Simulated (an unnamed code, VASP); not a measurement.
## ZnCd2Se2S: VASP beside the unnamed code

```
CELL_PARAMETERS angstrom
2.10043 1.21268 10.36447
-2.10043 1.21268 10.36447
0.00000 -2.42537 10.36447
ATOMIC_POSITIONS crystal
Zn 0.26445 0.26445 0.26445
Cd 0.81810 0.81810 0.81810
Cd 0.04175 0.04175 0.04175
Se 0.18461 0.18461 0.18461
Se 0.95549 0.95549 0.95549
S 0.73591 0.73591 0.73591
```

Alike in both runs: functional PBE; k mesh 6 × 6 × 6; occupations gaussian, width 0.02 eV; no spin polarisation.

The unnamed code relaxed the structure, and its values are those at the end. VASP's run is a single point on that final structure, the one shown.

|  | VASP | unnamed code |
| --- | --- | --- |
| version | VASP 6.6.1 | unnamed code |
| potentials or method | VASP PAW PBE potentials, release 64 (Zn, Cd, Se, S) | scalar-relativistic, plane waves, PAW |
| plane-wave cutoff (eV) | 520 | 420 |
| valence electrons in the cell | 54 | 90 |

The unnamed code gave:

| Quantity | Value |
| --- | --- |
| gap on the k mesh at the Fermi level (eV) | 0.67 |
| least direct gap on the mesh (eV) | 0.67 |
| pressure (GPa) | 0.0 |
| rms of the force components (eV/Å) | 0.001 |

Question: Which values does VASP return?

Answer: gap on the k mesh at the Fermi level (eV): 0.67; least direct gap on the mesh (eV): 0.67; pressure (GPa): 0.3; rms of the force components (eV/Å): 0.005.

VASP's potentials hold 54 valence electrons a cell and the unnamed code's 90, so a difference there can come from the potentials and not from the codes.

How long it took:

- unnamed code: 7.3 s of wall time on 4 threads of an Intel Xeon 6975P-C (Granite Rapids), started by `dft run input.yaml --threads 4 --pin off --max-ram 8192MiB --backend cpu --events-out ev --progress --plain --runs-dir out`.

Each time is that of a single run on a host shared with other jobs, which can slow it. The unnamed code's time covers its whole relaxation, of 2 steps. The unnamed code was a development build. These times show the scale of the cost.
